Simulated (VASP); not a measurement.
Here is a VASP 6.6.1 calculation.

The input POSCAR:

```
Ta
1.0
    3.0484495144      0.0000000000      0.0000000000
   -1.5242247572      2.6400347216      0.0000000000
    0.0000000000      0.0000000000      9.8318513652
Ta
4
Direct
    0.0000000000      0.0000000000      0.0000000000
    0.0000000000      0.0000000000      0.5000000000
    0.3333333333      0.6666666667      0.7500000000
    0.6666666667      0.3333333333      0.2500000000
```

The input INCAR.step1:

```
SYSTEM = Ta
PREC = Accurate
ENCUT = 600
ISMEAR = 0
SIGMA = 0.1
LREAL = .False.
LASPH = .True.
NELM = 60
GGA = PE
ALGO = Normal
EDIFF = 1E-4
LWAVE = .True.
LCHARG = .False.
```

The input INCAR.step2:

```
SYSTEM = Ta
PREC = Accurate
ENCUT = 600
EDIFF = 1E-6
ISMEAR = 0
SIGMA = 0.1
LREAL = .False.
LASPH = .True.
NELM = 60
ALGO = Normal
ISIF = 3
LWAVE = .False.
LCHARG = .False.
METAGGA = R2SCAN
LMIXTAU = .True.
IBRION = 2
NSW = 90
EDIFFG = -0.04
ISTART = 1
```

KPOINTS

```
regular mesh
0
Gamma
  6 6 2
  0 0 0
```

Potentials or basis: VASP PAW PBE potentials, release 64 (Ta_pv).

Run with:

```bash
$ cat potpaw_PBE.64/Ta_pv/POTCAR > POTCAR
$ cp INCAR.step1 INCAR
$ mpirun -np 1 vasp_std > vasp.out
$ cp INCAR.step2 INCAR
$ mpirun -np 1 vasp_std > vasp.out
```

Problem. Estimate the space group after relaxing (to 0.1 Å).

Solution. P6_3/mmc (No. 194).

Problem. Predict the relaxed volume.

Solution. 18.58 Å³/atom.

Step by step:
| step | energy change (eV) | largest force (eV/Å) | pressure (GPa) | volume (Å³) |
| --- | --- | --- | --- | --- |
| 1 | 0.0000 | 0.0000 | -10.62 | 79.13 |
| 2 | 0.6949 | 0.0000 | 34.13 | 65.02 |
| 3 | -0.1734 | 0.0000 | -0.12 | 74.49 |
| 4 | -0.1738 | 0.0000 | 0.38 | 74.30 |
| 5 | -0.1958 | 0.0000 | 0.43 | 74.15 |
| 6 | -0.1958 | 0.0000 | 0.43 | 74.15 |
| 7 | -0.1953 | 0.0000 | -0.80 | 74.62 |
| 8 | -0.1960 | 0.0000 | 0.00 | 74.31 |

Caveat: the k points lie up to 0.41 Å⁻¹ apart in the final cell, too coarse for converged energies and pressures of a metal; the PAW data sets were made with another functional, which shifts forces and pressure a little.

The r2SCAN cell relaxation behind this (4 atoms in its input) needed 16 min of wall time on one MPI rank of virtual AMD Turin. The host was shared with other jobs.
